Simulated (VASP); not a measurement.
# GaSb2 (P6/mmm) in VASP: single point with PBE

Aim: the single point of GaSb2 with PBE.

Program: VASP 6.6.1. These are calculated values, not measurements. Logs are shortened: lines on timing, memory, paths and dates and some standing lists are left out, and cuts for length are marked.

## Step 1: The cell of the first run

The structure is hexagonal, space group P6/mmm (No. 191). The conventional cell has a = 5.402 Å, b = 5.402 Å, c = 3.148 Å, α = 90.00°, β = 90.00°, γ = 120.00°. Within 4.1 Å of Ga (site symmetry 6/mmm) lie 2 Ga at 3.15 Å and 12 Sb at 3.49 Å. Within 4.1 Å of Sb (site symmetry -6m2) lie 5 Sb at 3.12 to 3.15 Å and 6 Ga at 3.49 Å.

## Step 2: Single point, PBE

INCAR

```
SYSTEM = GaSb2
PREC = Accurate
ENCUT = 520
EDIFF = 1E-7
ISMEAR = 0
SIGMA = 0.1
LREAL = .FALSE.
LASPH = .TRUE.
NELM = 80
ALGO = Normal
ISIF = 2
LWAVE = .FALSE.
LCHARG = .FALSE.
GGA = PE
NBANDS = 18
```

KPOINTS

```
regular mesh
0
G
  9 9 14
  0 0 0
```

POSCAR

```
GaSb2
1.0
    5.4022203668      0.0000000000      0.0000000000
   -2.7011101834      4.6784600745      0.0000000000
    0.0000000000      0.0000000000      3.1480138057
Ga Sb
1 2
Direct
    0.0000000000      0.0000000000      0.0000000000
    0.6666666667      0.3333333333      0.5000000000
    0.3333333333      0.6666666667      0.5000000000
```

Potentials or basis: VASP PAW PBE potentials, release 64 (Ga_d, Sb).

Run with:

```sh
$ cat potpaw_PBE.64/Ga_d/POTCAR potpaw_PBE.64/Sb/POTCAR > POTCAR
$ mpirun -np 1 vasp_std > vasp.out
```

OUTCAR:

```text
SYSTEM = GaSb2
   PREC = Accurate
   ENCUT = 520
   EDIFF = 1E-7
   ISMEAR = 0
   LREAL = .FALSE.
   LASPH = .TRUE.
   NELM = 80
   ISIF = 2
   GGA = PE

 ion  position               nearest neighbor table
   1  0.000  0.000  0.000-
   2  0.667  0.333  0.500-   3 3.12   3 3.12   3 3.12
   3  0.333  0.667  0.500-   2 3.12   2 3.12   2 3.12

  LATTYP: Found a hexagonal cell.
 ALAT       =     5.4022203668
 C/A-ratio  =     0.5827259149

  Lattice vectors:

 A1 = (   5.4022203668,   0.0000000000,   0.0000000000)
 A2 = (  -2.7011101834,   4.6784600745,   0.0000000000)
 A3 = (   0.0000000000,   0.0000000000,   3.1480138057)

Analysis of symmetry for initial positions (statically):
=====================================================================
 Subroutine PRICEL returns:
 Original cell was already a primitive cell.

 Routine SETGRP: Setting up the symmetry group for a
 hexagonal supercell.

 Subroutine GETGRP returns: Found 24 space group operations
 (whereof 24 operations were pure point group operations)
 out of a pool of 24 trial point group operations.

The static configuration has the point symmetry D_6h.

Analysis of symmetry for dynamics (positions and initial velocities):
=====================================================================
 Subroutine PRICEL returns:
 Original cell was already a primitive cell.

 Routine SETGRP: Setting up the symmetry group for a
 hexagonal supercell.

 Subroutine GETGRP returns: Found 24 space group operations
 (whereof 24 operations were pure point group operations)
 out of a pool of 24 trial point group operations.

The dynamic configuration has the point symmetry D_6h.

 Subroutine INISYM returns: Found 24 space group operations
 (whereof 24 operations are pure point group operations),
 and found     1 'primitive' translations

----------------------------------------------------------------------------------------

                                     Primitive cell

  volume of cell :      79.5631

  direct lattice vectors                    reciprocal lattice vectors
     5.402220367  0.000000000  0.000000000     0.185109072  0.106872773  0.000000000
    -2.701110183  4.678460075  0.000000000     0.000000000  0.213745545  0.000000000
     0.000000000  0.000000000  3.148013806     0.000000000  0.000000000  0.317660615

  length of vectors
     5.402220367  5.402220367  3.148013806     0.213745545  0.213745545  0.317660615

  position of ions in fractional coordinates (direct lattice)
     0.000000000  0.000000000  0.000000000
     0.666666667  0.333333333  0.500000000
     0.333333333  0.666666667  0.500000000

  ion indices of the primitive-cell ions
   primitive index   ion index
                 1           1
                 2           2
                 3           3

----------------------------------------------------------------------------------------

 KPOINTS: regular mesh

Automatic generation of k-mesh.
 Grid dimensions read from file:
 generate k-points for:    9    9   14

 Generating k-lattice:

  Cartesian coordinates                     Fractional coordinates (reciprocal lattice)
     0.020567675  0.011874753  0.000000000     0.111111111 -0.000000000  0.000000000
     0.000000000  0.023749505  0.000000000     0.000000000  0.111111111  0.000000000
     0.000000000  0.000000000  0.022690044     0.000000000  0.000000000  0.071428571

  Length of vectors
     0.023749505  0.023749505  0.022690044

  Shift w.r.t. Gamma in fractional coordinates (k-lattice)
     0.000000000  0.000000000  0.000000000

 Subroutine IBZKPT returns following result:
 ===========================================

 Found     96 irreducible k-points:

 Following reciprocal coordinates:
            Coordinates               Weight
  0.000000  0.000000  0.000000      1.000000
  0.111111 -0.000000  0.000000      6.000000
  0.222222 -0.000000  0.000000      6.000000
  0.333333 -0.000000  0.000000      6.000000
  0.444444 -0.000000  0.000000      6.000000
  0.111111  0.111111  0.000000      6.000000
[... 16 lines left out ...]
  0.333333  0.222222  0.071429     24.000000
  0.333333  0.333333  0.071429      4.000000
 [... further k-points ...]
   k-points           NKPTS =     96   k-points in BZ     NKDIM =     96   number of bands    NBANDS=     18
   number of dos      NEDOS =    301   number of ions     NIONS =      3
   total plane-waves  NPLWV =  38400
   dimension x,y,z NGX =    40 NGY =   40 NGZ =   24
   dimension x,y,z NGXF=    80 NGYF=   80 NGZF=   48
   ions per type =               1   2
   NGX,Y,Z   is equivalent  to a cutoff of  12.31, 12.31, 12.67 a.u.
   NGXF,Y,Z  is equivalent  to a cutoff of  24.62, 24.62, 25.35 a.u.
 SYSTEM =  GaSb2
   PREC   = accura    normal or accurate (medium, high low for compatibility)
   ISTART =      0    job   : 0-new  1-cont  2-samecut
   ICHARG =      2    charge: 1-file 2-atom 10-const
   ISPIN  =      1    spin polarized calculation?
   LNONCOLLINEAR =      F non collinear calculations
   LSORBIT =      F    spin-orbit coupling
   LASPH  =      T    aspherical Exc in radial PAW
   ENCUT  =  520.0 eV  38.22 Ry    6.18 a.u.  10.04 10.04  5.85*2*pi/ulx,y,z
   NELM   =     80;   NELMIN=  2; NELMDL= -5     # of ELM steps
   EDIFF  = 0.1E-06   stopping-criterion for ELM
   LREAL  =      F    real-space projection
   EDIFFG = 0.1E-05   stopping-criterion for IOM
   NSW    =      0    number of steps for IOM
   IBRION =     -1    ionic relax: 0-MD 1-quasi-New 2-CG
   NFREE  =      0    steps in history (QN), initial steepest desc. (CG)
   ISIF   =      2    stress and relaxation
   ISYM   =      2    0-nonsym 1-usesym 2-fastsym
   POTIM  = 0.5000    time-step for ionic-motion
   TEBEG  =    0.0;   TEEND  =   0.0 temperature during run
   PSTRESS=    0.0 pullay stress
   NELECT =      23.0000    total number of electrons
   NUPDOWN=      -1.0000    fix difference up-down
   EMIN   =  10.00;   EMAX   =-10.00  energy-range for DOS
   EFERMI =   0.00;   METHOD = LEGACY
   ISMEAR =     0;   SIGMA  =   0.10  broadening in eV -4-tet -1-fermi 0-gaus
   EFERMI_NEDOS =   21; number of points for ismear=-14 and -15
   IALGO  =     38    algorithm
   IMIX   =      4    mixing-type and parameters
     AMIX     =   0.40;   BMIX     =  1.00
     AMIX_MAG =   1.60;   BMIX_MAG =  1.00
  volume/ion in A,a.u.               =      26.52       178.97
  Fermi-wavevector in a.u.,A,eV,Ry     =   1.082464  2.045560 15.942334  1.171728
  Thomas-Fermi vector in A             =   2.218506
   LORBIT       =      0    0 simple, 1 ext, 2 COOP (PROOUT), +10 PAW based schemes
   GGA     = PE    functional components
   LHFCALC =     F    Hartree Fock is set to
   AEXX    =    0.0000 exact exchange contribution
   IVDW    =     0    specifies the selected vdW correction
   LEPSILON=     F    determine dielectric tensor
   LRPA    =     F    only Hartree local field effects (RPA)
 non-spin polarized calculation
 Gauss-broadening in eV      SIGMA  =   0.10
  energy-cutoff  :      520.00
  volume of cell :       79.56
 maximum number of plane-waves:      2157
   NGX = 21   NGY = 21   NGZ = 11

 number of electron      22.9999982 magnetization

 Free energy of the ion-electron system (eV)
  ---------------------------------------------------
  ext. energy  EPLUGINS =         0.00000000
  ---------------------------------------------------
  free energy    TOTEN  =       -10.80616145 eV

  energy without entropy =      -10.79871497  energy(sigma->0) =      -10.80243821

 E-fermi :   6.7742     XC(G=0):  -9.9913

 val. band max:        6.7644230430   @ k =   0.2222   0.1111   0.5000
 cond. band min:       6.7872170007   @ k =   0.3333   0.3333   0.3571
 fundamental gap:      0.0227939578
 Fermi energy:         6.7741840915

 k-point     1 :       0.0000    0.0000    0.0000
  band No.  band energies     occupation
      1      -8.1572      2.00000
      2      -8.1050      2.00000
      3      -8.1050      2.00000
      4      -8.0543      2.00000
      5      -8.0543      2.00000
      6      -5.4138      2.00000
[... 10 lines left out ...]
     17      13.4516      0.00000
     18      15.3704      0.00000

 k-point     2 :       0.1111   -0.0000    0.0000
  band No.  band energies     occupation
      1      -8.1571      2.00000
      2      -8.1054      2.00000
      3      -8.1046      2.00000
      4      -8.0544      2.00000
      5      -8.0544      2.00000
      6      -5.3395      2.00000
[... 10 lines left out ...]
     17      13.5574      0.00000
     18      15.2133      0.00000

 k-point     3 :       0.2222   -0.0000    0.0000
  band No.  band energies     occupation
      1      -8.1567      2.00000
      2      -8.1064      2.00000
      3      -8.1037      2.00000
      4      -8.0545      2.00000
      5      -8.0544      2.00000
      6      -5.1208      2.00000
[... 10 lines left out ...]
     17      13.7612      0.00000
     18      14.8403      0.00000

 k-point     4 :       0.3333   -0.0000    0.0000
  band No.  band energies     occupation
      1      -8.1563      2.00000
      2      -8.1077      2.00000
      3      -8.1027      2.00000
      4      -8.0546      2.00000
      5      -8.0544      2.00000
      6      -4.7766      2.00000
[... 375 lines left out ...]
      4      -8.0579      2.00000
      5      -8.0576      2.00000
      6      -4.4986      2.00000
[... 10 lines left out ...]
     17      13.1209      0.00000
     18      14.9683      0.00000

 k-point    23 :       0.3333    0.2222    0.0714
  band No.  band energies     occupation
      1      -8.1488      2.00000
      2      -8.1064      2.00000
      3      -8.1033      2.00000
      4      -8.0580      2.00000
      5      -8.0577      2.00000
      6      -4.1036      2.00000
[... 10 lines left out ...]
     17      12.8178      0.00000
     18      14.3792      0.00000

 k-point    24 :       0.3333    0.3333    0.0714
  band No.  band energies     occupation
      1      -8.1487      2.00000
      2      -8.1049      2.00000
      3      -8.1049      2.00000
      4      -8.0578      2.00000
      5      -8.0578      2.00000
      6      -3.7115      2.00000
[... 10 lines left out ...]
     17      12.6395      0.00000
     18      14.3455      0.00000

 [... further k-points ...]

------------------------ aborting loop because EDIFF is reached ----------------------------------------

  FORCE on cell =-STRESS in cart. coord.  units (eV):
  Direction    XX          YY          ZZ          XY          YZ          ZX
  --------------------------------------------------------------------------------------
  -------------------------------------------------------------------------------------
  Total       -0.0083198     -0.0083198     -0.0285414     -0.0000000     -0.0000000      0.0000000
  in kB       -0.1675374     -0.1675374     -0.5747431     -0.0000000     -0.0000000      0.0000000
  external PRESSURE =      -0.3032726 kB  Pullay stress =       0.0000000 kB

 VOLUME and BASIS-vectors are now :
 -----------------------------------------------------------------------------
  energy-cutoff  :      520.00
  volume of cell :       79.56
      direct lattice vectors                 reciprocal lattice vectors
     5.402220367  0.000000000  0.000000000     0.185109072  0.106872773  0.000000000
    -2.701110183  4.678460075  0.000000000     0.000000000  0.213745545  0.000000000
     0.000000000  0.000000000  3.148013806     0.000000000  0.000000000  0.317660615

 POSITION                                       TOTAL-FORCE (eV/Angst)
 -----------------------------------------------------------------------------------
      0.00000      0.00000      0.00000         0.000000      0.000000      0.000000
      2.70111      1.55949      1.57401         0.000000     -0.000000     -0.000000
     -0.00000      3.11897      1.57401        -0.000000      0.000000      0.000000
 -----------------------------------------------------------------------------------
    total drift:                                0.000000     -0.000000      0.000000

  FREE ENERGIE OF THE ION-ELECTRON SYSTEM (eV)
  ---------------------------------------------------
  free  energy   TOTEN  =       -10.8061614508 eV

  energy  without entropy=      -10.7987149684  energy(sigma->0) =      -10.80243821
```

It took 86 s on 1 thread of Intel Xeon Platinum 8488C (Sapphire Rapids), shared host; peak memory 0.27 GiB.

Results:

| Quantity | Value |
| --- | --- |
| Free energy | -10.8062 eV |
| Pressure | 0.0 GPa |
| Band gap on the k mesh | zero (an odd number of electrons rules out a gap without spin polarisation) |

Caveat: spin-orbit coupling is left out, which moves the levels of the heavy elements.

The gap in the log of VASP goes by the Fermi energy; the results here count the filled bands.